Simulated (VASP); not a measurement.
Set up this calculation in VASP 6.6.1, as the native input.

* Task: single point
* Functional: PBE
* Potentials or basis: VASP PAW PBE potentials, release 64 (Mg, Tl_d, Se)
* Cutoff: 600 eV
* k mesh: 4 × 4 × 4
* Occupations: gaussian, width 0.1 eV
* Spin: no spin polarisation
* Dipole correction: no
* Further INCAR settings: ALGO = Normal; EDIFF = 1e-06; NBANDS = 18

The structure of MgTlSe lies in POSCAR:

```
MgTlSe
1.0
    3.6928970931      0.0000000000      0.0000000000
    0.0000000000      3.6928970931      0.0000000000
    0.0000000000      0.0000000000      6.7165754861
Mg Tl Se
1 1 1
Direct
    0.0000000000      0.0000000000      0.0000000000
    0.5000000000      0.5000000000      0.5000000000
    0.5000000000      0.5000000000      0.0000000000
```

The cell was generated, and may not be a known phase.

One way to write it, as run:

INCAR

```
SYSTEM = MgTlSe
PREC = Accurate ; ENCUT = 600
EDIFF = 1E-6 ; ISMEAR = 0
SIGMA = 0.1 ; LREAL = .FALSE.
LASPH = .TRUE. ; NELM = 120
ALGO = Normal ; ISIF = 2
LWAVE = .FALSE. ; LCHARG = .FALSE.
GGA = PE ; NBANDS = 18
GGA_COMPAT = .FALSE.
```

KPOINTS

```
regular mesh
0
G
  4 4 4
  0 0 0
```

Potentials or basis: VASP PAW PBE potentials, release 64 (Mg, Tl_d, Se).

The run is started by

```bash
$ cat potpaw_PBE.64/Mg/POTCAR potpaw_PBE.64/Tl_d/POTCAR potpaw_PBE.64/Se/POTCAR > POTCAR
$ mpirun -np 1 vasp_std > vasp.out
```

It gave:

| Item | Value |
| --- | --- |
| Pressure | 0.0 GPa |
| Band gap on the k mesh | zero (an odd number of electrons rules out a gap without spin polarisation) |

Caveat: the k points lie up to 0.43 Å⁻¹ apart, too coarse for converged energies and pressures of a metal; spin-orbit coupling is left out, which moves the levels of the heavy elements.

It took 32 s on 1 thread of Intel(R) Xeon(R) Processor (Emerald Rapids), with other jobs on the host, peak memory 0.23 GiB.
